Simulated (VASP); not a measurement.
A run of VASP 6.6.1 is set up as follows.

File INCAR:

```
SYSTEM = BaZn3
  PREC = Accurate
  ENCUT = 600
  EDIFF = 1E-6
  ISMEAR = 0
  SIGMA = 0.1
  LREAL = .False.
  LASPH = .True.
  NELM = 80
  ALGO = Fast
  ISIF = 3
  LWAVE = .False.
  LCHARG = .False.
  GGA = PE
  IBRION = 2
  NSW = 100
  EDIFFG = -0.01
```

The input KPOINTS:

```
Automatic mesh
0
Gamma
  10 10 10
  0 0 0
```

Contents of POSCAR:

```
BaZn3
1.0
    4.7859275171      0.0000000000      0.0000000000
    0.0000000000      4.7859275171      0.0000000000
    0.0000000000      0.0000000000      4.7859275171
Ba Zn
1 3
Direct
    0.0000000000      0.0000000000      0.0000000000
    0.0000000000      0.5000000000      0.5000000000
    0.5000000000      0.0000000000      0.5000000000
    0.5000000000      0.5000000000      0.0000000000
```

Potentials or basis: VASP PAW PBE potentials, release 64 (Ba_sv, Zn).

The run is started by

```sh
$ cat potpaw_PBE.64/Ba_sv/POTCAR potpaw_PBE.64/Zn/POTCAR > POTCAR
$ mpirun -np 1 vasp_std > vasp.out
```

Task: Estimate the band gap on the k mesh.

Result: Zero (bands 23 and 24 overlap by 1.04 eV).

Final structure:
```
CELL_PARAMETERS angstrom
4.78593 0.00000 0.00000
0.00000 4.78593 0.00000
0.00000 0.00000 4.78593
ATOMIC_POSITIONS crystal
Ba 0.00000 0.00000 0.00000
Zn 0.00000 0.50000 0.50000
Zn 0.50000 0.00000 0.50000
Zn 0.50000 0.50000 0.00000
```

Caveat: the relaxation stopped at its first step, so nothing moved; spin-orbit coupling is left out, which moves the levels of the heavy elements.

The PBE cell relaxation behind this (4 atoms in its input) took 3.7 min on one MPI rank of AMD EPYC 9R14 (Zen 4). The host was shared with other jobs.
